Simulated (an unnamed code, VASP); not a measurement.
# Two plane-wave programs on SnO

```
CELL_PARAMETERS angstrom
3.80538 0.00000 0.00000
0.00000 3.80538 0.00000
0.00000 0.00000 4.75319
ATOMIC_POSITIONS crystal
Sn 0.01858 0.51858 0.24240
Sn 0.48142 0.98142 0.75760
O 0.99721 0.00279 0.00000
O 0.50279 0.49721 0.00000
```

Change from the starting cell: mode 4 (112.6 1/cm) frozen in, largest displacement -0.100 Å.

Alike in both runs: task single point; functional PBEsol; k mesh 12 × 12 × 10; occupations gaussian, width 0.15 eV; no spin polarisation.

|  | VASP | unnamed code |
| --- | --- | --- |
| version | VASP 6.6.1 | unnamed code |
| potentials or method | VASP PAW PBE potentials, release 64 (Sn_d, O) | scalar-relativistic, plane waves, PAW |
| plane-wave cutoff (eV) | 520 | 420 |
| valence electrons in the cell | 40 | 40 |

|  | VASP | unnamed code | unnamed code less VASP |
| --- | --- | --- | --- |
| gap on the k mesh at the Fermi level (eV) | none | none | - |
| pressure (GPa) | 0.7 | 0.5 | -0.26 |
| traceless stress, the component that is largest in VASP (GPa) | -1.69 | -1.63 | +0.062 |
| rms of the force components (eV/Å) | 0.245 | 0.231 | -0.0141 |

VASP's potentials were made for PBE, not for PBEsol. Atom by atom the forces differ by 0.036 eV/Å (rms over components). A gap of «none» marks a metal or a gap that the smearing closes.

How long it took:

- unnamed code: 8.7 s of wall time on 2 threads of an Intel Xeon 6975P-C (Granite Rapids), started by `dft run input.yaml --threads 2 --pin off --max-ram 5120MiB --backend cpu --events-out ev --progress --plain --runs-dir out`.

Each time is that of a single run on a shared host, so it is rough. A time includes anything else that the run computed. The unnamed code was a development build.
